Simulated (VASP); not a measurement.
The system is Li.

```
Li
1.0
    -1.75465    1.75465    1.75465
     1.75465   -1.75465    1.75465
     1.75465    1.75465   -1.75465
Li
1
Direct
  0.00000 0.00000 0.00000
```

- Program: VASP 6.6.1
- Task: relaxation of cell and atoms
- Functional: revPBE
- Dispersion: D3(BJ)
- Potentials or basis: VASP PAW PBE potentials, release 64 (Li_sv)
- Cutoff: 750 eV
- k mesh: 11 × 11 × 11
- Occupations: fermi-dirac, width 0.1 eV
- Spin: no spin polarisation

At the start: pressure -2.6 GPa; volume 21.61 Å³/atom.

Problem. Where does the relaxation end?

Solution. Over 4 steps the energy falls by 40.3 meV/atom and the volume is 17.22 Å³/atom (-20.3 %); space group Im-3m (No. 229, to 0.1 Å) before and after.

The path:
```tsv
step	energy change (eV)	largest force (eV/Å)	pressure (GPa)	volume (Å³)
1	0.0000	0.0000	-2.61	21.61
2	-0.0162	0.0000	-2.16	20.53
3	-0.0379	0.0000	-0.79	18.26
4	-0.0403	0.0000	0.10	17.22
```

Final structure:
```
Li
1.0
    -1.62679    1.62679    1.62679
     1.62679   -1.62679    1.62679
     1.62679    1.62679   -1.62679
Li
1
Direct
  0.00000 0.00000 0.00000
```

Caveat: the volume moved by over 15 % at a fixed basis, so the end points are rough; the PAW data sets were made with another functional, which shifts forces and pressure a little.

Timing: the revPBE+D3(BJ) cell relaxation behind this took 24 s of wall time on one MPI rank of Intel Xeon 8481C. Command: `mpirun -np 1 vasp_std > vasp.out`. The host was shared with other jobs, which can slow a run.
